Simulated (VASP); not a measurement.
# ZrSi10N16 (a cell with a defect) in VASP: settings compared, part 2 of 2

VASP 6.6.1.

## 3. Single point, PBE

INCAR

```
ALGO = Normal
EDIFF = 1E-6
ENCUT = 520
GGA = PE
GGA_COMPAT = F
ISIF = 2
ISMEAR = -1
LASPH = T
LCHARG = F
LREAL = F
LWAVE = F
NBANDS = 85
NELECT = 136.0
NELM = 120
PREC = Accurate
SIGMA = 0.01
```

KPOINTS

```
k-points
0
Gamma
  1 1 1
```

POSCAR

```
ZrSi10N16
1.0
    7.6633883300      0.0000000000      0.0000000000
   -3.8316941700      6.6366889800      0.0000000000
    0.0000000000      0.0000000000      5.8522780000
Si Zr N
10 1 16
Direct
    0.2312986086      0.8158114711      0.3665519649
    0.8168763457      0.5894971140      0.1270910234
    0.1735857952      0.3992918770      0.3693647158
    0.5931990335      0.7733744968      0.3759037079
    0.7578610851      0.1902178939      0.1271067437
    0.2312905238      0.8157725963      0.8876475109
    0.8390610673      0.6071266880      0.6270906816
    0.1735167141      0.3992745491      0.8849330124
    0.5932042210      0.7733827840      0.8783263543
    0.7847481769      0.1856580900      0.6270970039
    0.3982299618      0.2295352403     -0.3727278506
    0.3356318033      0.6578144634      0.3817788560
    0.6689170948      0.3449548422      0.1269961885
    0.9665514136      0.6864177324      0.3728103826
    0.3144340060      0.9363547122      0.1270917069
    0.6782412538      0.7203250016      0.1271183631
    0.2997823947      0.2801178427      0.3548959909
    0.0215458929      0.3485665830      0.1271815864
    0.7096598740      0.0380270946      0.3792340350
    0.3356358412      0.6577948753      0.8724503518
    0.7101524688      0.3556555094      0.6270549690
    0.9665539077      0.6864169790      0.8813832836
    0.2885589177      0.9241849390      0.6271081107
    0.6725177056      0.7066086740      0.6271144330
    0.2996054507      0.2800126698      0.8995652633
    0.0393304764      0.3382620470      0.6271376719
    0.7096776572      0.0380305602      0.8749837243
```

Potentials or basis: VASP PAW PBE potentials, release 64 (Si, Zr_sv, N).

Launch:

```console
$ cat potpaw_PBE.64/Si/POTCAR potpaw_PBE.64/Zr_sv/POTCAR potpaw_PBE.64/N/POTCAR > POTCAR
$ mpirun -np 1 vasp_gam > vasp.out
```

OUTCAR:

```text
EDIFF = 1E-6
   ENCUT = 520
   GGA = PE
   ISIF = 2
   ISMEAR = -1
   LASPH = T
   LREAL = F
   NELECT = 136.0
   NELM = 120
   PREC = Accurate

 ion  position               nearest neighbor table
   1  0.231  0.816  0.367-  15 1.62  23 1.69  12 1.76  14 1.76   6 2.80   4 2.95   3 3.00   7 3.02
                             6 3.05   2 3.09  11 3.16
   2  0.817  0.589  0.127-  13 1.63  22 1.76  14 1.76  16 1.79   5 2.86   7 2.93   7 2.93   9 3.08
                             4 3.08   6 3.09   1 3.09
   3  0.174  0.399  0.369-  17 1.63  12 1.74  18 1.75  26 1.75   8 2.84  10 2.99   1 3.00   8 3.02
                            11 3.03   4 3.06   5 3.10
   4  0.593  0.773  0.376-  12 1.71  16 1.72  19 1.76  24 1.76   9 2.91   9 2.94   1 2.95   3 3.06
                             2 3.08  10 3.11   7 3.12   5 3.14
   5  0.758  0.190  0.127-  13 1.64  18 1.76  27 1.80  19 1.80   2 2.86  10 2.93  10 2.93   8 3.10
                             3 3.10   9 3.14   4 3.14
   6  0.231  0.816  0.888-  15 1.62  23 1.69  20 1.76  22 1.76   1 2.80   9 2.95   8 3.00   7 3.02
                             1 3.05   2 3.09  11 3.16
   7  0.839  0.607  0.627-  21 1.67  14 1.72  22 1.72  24 1.78   2 2.93   2 2.93   6 3.02   1 3.02
                            10 3.04   4 3.12   9 3.12  11 3.16
   8  0.174  0.399  0.885-  25 1.63  20 1.74  18 1.75  26 1.75   3 2.84  10 2.99   6 3.00   3 3.02
                            11 3.03   9 3.06   5 3.10
   9  0.593  0.773  0.878-  20 1.71  16 1.72  27 1.76  24 1.76   4 2.91   4 2.94   6 2.95   8 3.06
                             2 3.08  10 3.11   7 3.12   5 3.14
  10  0.785  0.186  0.627-  21 1.66  26 1.70  19 1.75  27 1.75   5 2.93   5 2.93   8 2.99   3 2.99
                             7 3.04   4 3.11   9 3.11  11 3.14
  11  0.398  0.230  0.627-  25 1.88  17 1.88  23 2.05  21 2.08   8 3.03   3 3.03  10 3.14   6 3.16
                             1 3.16   7 3.16
  12  0.336  0.658  0.382-   4 1.71   3 1.74   1 1.76
  13  0.669  0.345  0.127-   2 1.63   5 1.64
  14  0.967  0.686  0.373-   7 1.72   2 1.76   1 1.76
  15  0.314  0.936  0.127-   1 1.62   6 1.62
  16  0.678  0.720  0.127-   4 1.72   9 1.72   2 1.79
  17  0.300  0.280  0.355-   3 1.63  11 1.88
  18  0.022  0.349  0.127-   3 1.75   8 1.75   5 1.76
  19  0.710  0.038  0.379-  10 1.75   4 1.76   5 1.80
  20  0.336  0.658  0.872-   9 1.71   8 1.74   6 1.76
  21  0.710  0.356  0.627-  10 1.66   7 1.67  11 2.08
  22  0.967  0.686  0.881-   7 1.72   2 1.76   6 1.76
  23  0.289  0.924  0.627-   1 1.69   6 1.69  11 2.05
  24  0.673  0.707  0.627-   4 1.76   9 1.76   7 1.78
  25  0.300  0.280  0.900-   8 1.63  11 1.88
  26  0.039  0.338  0.627-  10 1.70   8 1.75   3 1.75
  27  0.710  0.038  0.875-  10 1.75   9 1.76   5 1.80

  LATTYP: Found a hexagonal cell.
 ALAT       =     7.6633883300
 C/A-ratio  =     0.7636671597

  Lattice vectors:

 A1 = (   7.6633883300,   0.0000000000,   0.0000000000)
 A2 = (  -3.8316941700,   6.6366889800,   0.0000000000)
 A3 = (   0.0000000000,   0.0000000000,   5.8522780000)

Analysis of symmetry for initial positions (statically):
=====================================================================
 Subroutine PRICEL returns:
 Original cell was already a primitive cell.

 Routine SETGRP: Setting up the symmetry group for a
 hexagonal supercell.

 Subroutine GETGRP returns: Found  1 space group operations
 (whereof  1 operations were pure point group operations)
 out of a pool of 24 trial point group operations.

The static configuration has the point symmetry C_1 .

Analysis of symmetry for dynamics (positions and initial velocities):
=====================================================================
[... 119 lines left out ...]
   number of dos      NEDOS =    301   number of ions     NIONS =     27
   total plane-waves  NPLWV = 172800
   dimension x,y,z NGX =    60 NGY =   60 NGZ =   48
   dimension x,y,z NGXF=   120 NGYF=  120 NGZF=   96
   ions per type =              10   1  16
   NGX,Y,Z   is equivalent  to a cutoff of  13.02, 13.02, 13.64 a.u.
   NGXF,Y,Z  is equivalent  to a cutoff of  26.03, 26.03, 27.27 a.u.
 SYSTEM =  unknown system
   PREC   = accura    normal or accurate (medium, high low for compatibility)
   ISTART =      0    job   : 0-new  1-cont  2-samecut
   ICHARG =      2    charge: 1-file 2-atom 10-const
   ISPIN  =      1    spin polarized calculation?
   LNONCOLLINEAR =      F non collinear calculations
   LSORBIT =      F    spin-orbit coupling
   LASPH  =      T    aspherical Exc in radial PAW
   ENCUT  =  520.0 eV  38.22 Ry    6.18 a.u.  14.25 14.25 10.88*2*pi/ulx,y,z
   NELM   =    120;   NELMIN=  2; NELMDL= -5     # of ELM steps
   EDIFF  = 0.1E-05   stopping-criterion for ELM
   LREAL  =      F    real-space projection
   EDIFFG = 0.1E-04   stopping-criterion for IOM
   NSW    =      0    number of steps for IOM
   IBRION =     -1    ionic relax: 0-MD 1-quasi-New 2-CG
   NFREE  =      0    steps in history (QN), initial steepest desc. (CG)
   ISIF   =      2    stress and relaxation
   ISYM   =      2    0-nonsym 1-usesym 2-fastsym
   POTIM  = 0.5000    time-step for ionic-motion
   TEBEG  =    0.0;   TEEND  =   0.0 temperature during run
   PSTRESS=    0.0 pullay stress
   NELECT =     136.0000    total number of electrons
   NUPDOWN=      -1.0000    fix difference up-down
   EMIN   =  10.00;   EMAX   =-10.00  energy-range for DOS
   EFERMI =   0.00;   METHOD = LEGACY
   ISMEAR =    -1;   SIGMA  =   0.01  broadening in eV -4-tet -1-fermi 0-gaus
   EFERMI_NEDOS =   21; number of points for ismear=-14 and -15
   IALGO  =     38    algorithm
   IMIX   =      4    mixing-type and parameters
     AMIX     =   0.40;   BMIX     =  1.00
     AMIX_MAG =   1.60;   BMIX_MAG =  1.00
  volume/ion in A,a.u.               =      11.02        74.39
  Fermi-wavevector in a.u.,A,eV,Ry     =   1.260923  2.382800 21.632283  1.589928
  Thomas-Fermi vector in A             =   2.394409
   LORBIT       =      0    0 simple, 1 ext, 2 COOP (PROOUT), +10 PAW based schemes
   GGA     = PE    functional components
   LHFCALC =     F    Hartree Fock is set to
   AEXX    =    0.0000 exact exchange contribution
   IVDW    =     0    specifies the selected vdW correction
   LEPSILON=     F    determine dielectric tensor
   LRPA    =     F    only Hartree local field effects (RPA)
 non-spin polarized calculation
  energy-cutoff  :      520.00
  volume of cell :      297.64
 maximum number of plane-waves:      3980
 NGX is ok and might be reduce to    60
   NGX = 29   NGY = 29   NGZ = 21

 number of electron     136.0000003 magnetization

 Free energy of the ion-electron system (eV)
  ---------------------------------------------------
  ext. energy  EPLUGINS =         0.00000000
  ---------------------------------------------------
  free energy    TOTEN  =      -185.31118205 eV

  energy without entropy =     -185.31118205  energy(sigma->0) =     -185.31118205

 E-fermi :   7.0919     XC(G=0): -10.7851

 val. band max:        6.7077975990   @ k =   0.0000   0.0000   0.0000
 cond. band min:       9.8127047968   @ k =   0.0000   0.0000   0.0000
 fundamental gap:      3.1049071978
 Fermi energy:         7.0919246396

 k-point     1 :       0.0000    0.0000    0.0000
  band No.  band energies     occupation
      1     -40.0916      2.00000
      2     -18.6839      2.00000
      3     -18.5707      2.00000
      4     -18.5705      2.00000
      5     -12.1735      2.00000
      6     -10.8650      2.00000
[... 72 lines left out ...]
     79      12.2703      0.00000
     80      12.3745      0.00000
 [bands above 80 left out]

------------------------ aborting loop because EDIFF is reached ----------------------------------------

  FORCE on cell =-STRESS in cart. coord.  units (eV):
  Direction    XX          YY          ZZ          XY          YZ          ZX
  --------------------------------------------------------------------------------------
  -------------------------------------------------------------------------------------
  Total       67.3449903     52.3140693     74.5165810     -3.7963782      0.0000354     -0.0072625
  in kB      362.5088640    281.5994740    401.1125549    -20.4353844      0.0001905     -0.0390931
  external PRESSURE =     348.4069643 kB  Pullay stress =       0.0000000 kB

 VOLUME and BASIS-vectors are now :
 -----------------------------------------------------------------------------
  energy-cutoff  :      520.00
  volume of cell :      297.64
      direct lattice vectors                 reciprocal lattice vectors
     7.663388330  0.000000000  0.000000000     0.130490582  0.075338772  0.000000000
    -3.831694170  6.636688980  0.000000000     0.000000000  0.150677545  0.000000000
     0.000000000  0.000000000  5.852278000     0.000000000  0.000000000  0.170873632

 POSITION                                       TOTAL-FORCE (eV/Angst)
 -----------------------------------------------------------------------------------
     -1.35341      5.41429      2.14516        -0.005241     -0.004292      0.014605
      4.00127      3.91231      0.74377        -0.011285      0.044207      0.000197
     -0.19971      2.64998      2.16163        -0.031964      0.020086      0.003856
      1.58258      5.13265      2.19989         0.014798      0.002279      0.002236
      5.07893      1.26242      0.74386         0.010586     -0.031149      0.000563
     -1.35332      5.41403      5.19476        -0.005941     -0.002185     -0.014037
[... 19 lines left out ...]
     -0.99471      2.24494      3.67018         0.014340      0.008430     -0.000622
      5.29281      0.25240      5.12065         0.000243      0.005236     -0.003793
 -----------------------------------------------------------------------------------
    total drift:                                0.000247     -0.000190      0.000769

  FREE ENERGIE OF THE ION-ELECTRON SYSTEM (eV)
  ---------------------------------------------------
  free  energy   TOTEN  =      -185.3111820549 eV

  energy  without entropy=     -185.3111820549  energy(sigma->0) =     -185.31118205
```

Wall time 72 s (1 thread of Intel Xeon 8481C, shared host); peak memory 0.39 GiB.

Results:

```
Free energy   : -185.3112 eV
Largest force : 0.096 eV/Å
```

Forces on the atoms (eV/Å):
```
Si  -0.005 -0.004  0.015
Si  -0.011  0.044  0.000
Si  -0.032  0.020  0.004
Si   0.015  0.002  0.002
Si   0.011 -0.031  0.001
Si  -0.006 -0.002 -0.014
Si  -0.013  0.010  0.001
Si  -0.030  0.022 -0.002
Si   0.016  0.002 -0.002
Si  -0.009 -0.010  0.001
Zr   0.091 -0.030 -0.001
N   -0.023 -0.008  0.001
N   -0.007 -0.003  0.000
N    0.010  0.002 -0.001
N    0.001 -0.005  0.000
N    0.011 -0.006 -0.001
N   -0.025  0.002 -0.054
N    0.022  0.003 -0.001
N    0.001  0.005  0.003
N   -0.025 -0.009 -0.001
N    0.009 -0.004  0.000
N    0.010  0.002  0.000
N   -0.002 -0.022  0.000
N    0.003  0.007  0.001
N   -0.025  0.002  0.055
N    0.014  0.008 -0.001
N    0.000  0.005 -0.004
```

Caveat: the k points lie up to 1.07 Å⁻¹ apart, too coarse for converged energies, forces and pressures; the cell carries a net charge on a neutralising background, which shifts energy and pressure; the cell is charged against a uniform background, so pressure and absolute levels hang on convention.
